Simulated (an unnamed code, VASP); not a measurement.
**Two plane-wave programs on Al3GaN4**

```xyz
16
Lattice="-5.0381 0.0000 -0.0001 0.0000 -3.1249 0.0000 -4.0370 0.0000 10.8207" Properties=species:S:1:pos:R:3 pbc="T T T"
Al   -2.5226   -1.5625    7.6641
Al   -2.5193   -1.5625    2.2537
Al   -5.0350   -1.5625    0.4555
Al   -5.0383   -1.5625    5.8659
Al   -5.0382   -3.1249    8.5535
Al   -5.0349   -3.1249    3.1431
Ga   -2.5279   -3.1249   10.3636
Ga   -2.5246   -3.1249    4.9532
N    -4.4866   -3.1249   10.3642
N    -4.4833   -3.1249    4.9538
N    -4.4247   -1.5625    7.6634
N    -4.4214   -1.5625    2.2530
N    -1.8875   -1.5625    0.4868
N    -1.8908   -1.5625    5.8972
N    -1.9025   -3.1249    8.5222
N    -1.8992   -3.1249    3.1118
```

Alike in both runs: task single point; functional r2SCAN; k mesh 5 × 7 × 2; occupations gaussian, width 0.05 eV; no spin polarisation.

|  | VASP | unnamed code |
| --- | --- | --- |
| version | VASP 6.6.1 | unnamed code |
| potentials or method | VASP PAW PBE potentials, release 64 (Al, Ga_d, N) | scalar-relativistic, plane waves, PAW |
| plane-wave cutoff (eV) | 520 | 500 |
| valence electrons in the cell | 84 | 84 |

The unnamed code gave:

- gap on the k mesh at the Fermi level (eV): 0.26
- least direct gap on the mesh (eV): 0.31
- pressure (GPa): 3.8
- traceless stress, the component that is largest in VASP (GPa): -9.22
- rms of the force components (eV/Å): 1.571

Question: What did VASP give for the same quantities?

Answer: gap on the k mesh at the Fermi level (eV): 0.25; least direct gap on the mesh (eV): 0.32; pressure (GPa): 3.7; traceless stress, the component that is largest in VASP (GPa): -9.26; rms of the force components (eV/Å): 1.568.

VASP's potentials were made for PBE, not for r2SCAN. Atom by atom the forces differ by 0.028 eV/Å (rms over components).

Cost of the runs:

|  | VASP | unnamed code |
| --- | --- | --- |
| wall time | not given | 37 s |
| run on | 1 core | 2 threads |
| processor | virtual AMD Turin | Arm Neoverse V1 |
| launch command | `mpirun -np 1 vasp_std > vasp.out` | `dft run input.yaml --threads 2 --pin off --max-ram 5120MiB --backend cpu --events-out ev --progress --plain --runs-dir out` |

Each time is that of a single run on a shared host, so it is rough. A run may also have computed things that aren't shown. The unnamed code was a development build. These times show the scale of the cost.
